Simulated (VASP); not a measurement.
Here is a VASP 6.6.1 calculation.

The input INCAR:

```
  PREC = Accurate
  ENCUT = 520
  EDIFF = 1E-7
  ISMEAR = 0
  SIGMA = 0.05
  LREAL = F
  LASPH = T
  NELM = 60
  ALGO = Normal
  ISIF = 2
  LWAVE = F
  LCHARG = F
  NBANDS = 37
```

The input KPOINTS:

```
regular mesh
0
Gamma
  8 8 4
```

The input POSCAR:

```
BiBrO
1.0
    4.0120000000      0.0000000000      0.0000000000
    0.0000000000      4.0120000000      0.0000000000
    0.0000000000      0.0000000000      8.0182000000
Bi Br O
2 2 2
Direct
    0.0000000000      0.5000000000      0.1575579020
    0.5000000000      0.0000000000      0.8424420980
    0.0000000000      0.5000000000      0.6517216503
    0.5000000000      0.0000000000      0.3482783497
    0.0000000000      0.0000000000      0.0000000000
    0.5000000000      0.5000000000      0.0000000000
```

Potentials or basis: VASP PAW LDA potentials, release 64 (Bi_d, Br, O).

Command:

```bash
$ cat potpaw_LDA.64/Bi_d/POTCAR potpaw_LDA.64/Br/POTCAR potpaw_LDA.64/O/POTCAR > POTCAR
$ mpirun -np 1 vasp_std > vasp.out
```

Estimate the band gap on the k mesh.

1.96 eV (least direct gap 2.07 eV).

Predict the pressure.

-6.7 GPa.

Forces on the atoms (eV/Å):
```
Bi   0.000  0.000 -0.712
Bi   0.000  0.000  0.712
Br   0.000  0.000  0.242
Br   0.000  0.000 -0.242
O    0.000  0.000  0.000
O    0.000  0.000  0.000
```

Caveat: the cell stands under tension; spin-orbit coupling is left out, which moves the levels of the heavy elements. A k mesh can miss the band edges.

Cost: the LDA single point behind this (6 atoms in its input) needed 4.8 min of wall time on one MPI rank of Intel Xeon Platinum 8488C (Sapphire Rapids). The host was shared, so the time is rough.
